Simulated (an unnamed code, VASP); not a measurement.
One calculation of AlN, two programs

```xyz
4
Lattice="3.1067 0.0000 0.0000 -1.5533 2.6905 0.0000 0.0000 0.0000 4.9786" Properties=species:S:1:pos:R:3 pbc="T T T"
Al    0.0000    1.7937   -0.0164
Al    1.5533    0.8968    2.4729
N     0.0000    1.7937    1.8834
N     1.5533    0.8968    4.3727
```

Alike in both runs: task single point; functional HSE06; k mesh 6 × 6 × 4; no spin polarisation.

|  | VASP | unnamed code |
| --- | --- | --- |
| version | VASP 6.6.1 | unnamed code |
| potentials or method | VASP PAW PBE potentials, release 64 (Al, N) | plane waves, PAW |
| plane-wave cutoff (eV) | 520 | 420 |
| occupations | gaussian, width 0.01 eV | fixed |
| valence electrons in the cell | 16 | 16 |

The unnamed code gave:

| Quantity | Value |
| --- | --- |
| gap on the k mesh at the Fermi level (eV) | 5.60 |
| pressure (GPa) | -0.6 |
| traceless stress, the component that is largest in VASP (GPa) | -0.19 |
| rms of the force components (eV/Å) | 0.006 |

Task: Estimate VASP's values.

Result: gap on the k mesh at the Fermi level (eV): 5.59; pressure (GPa): -0.8; traceless stress, the component that is largest in VASP (GPa): -0.10; rms of the force components (eV/Å): 0.004.

Atom by atom the forces differ by 0.002 eV/Å (rms over components). The unnamed code's warnings: stress exchange threshold loose, stress scf threshold loose.

How long it took:

|  | VASP | unnamed code |
| --- | --- | --- |
| wall time | not given | 33 s |
| run on | 1 core | 2 threads |
| processor | AMD EPYC 9R45 (Zen 5) | Intel Xeon Platinum 8259CL (Skylake/Cascade Lake) |
| launch command | `mpirun -np 1 vasp_std > vasp.out` | `dft run input.yaml --threads 2 --pin off --max-ram 2211MiB --backend cpu --events-out ev --progress --plain --runs-dir out` |

Each time is that of a single run on a shared host, so it is rough. A run may also have computed things that aren't shown. The unnamed code was a development build. These times show the scale of the cost.
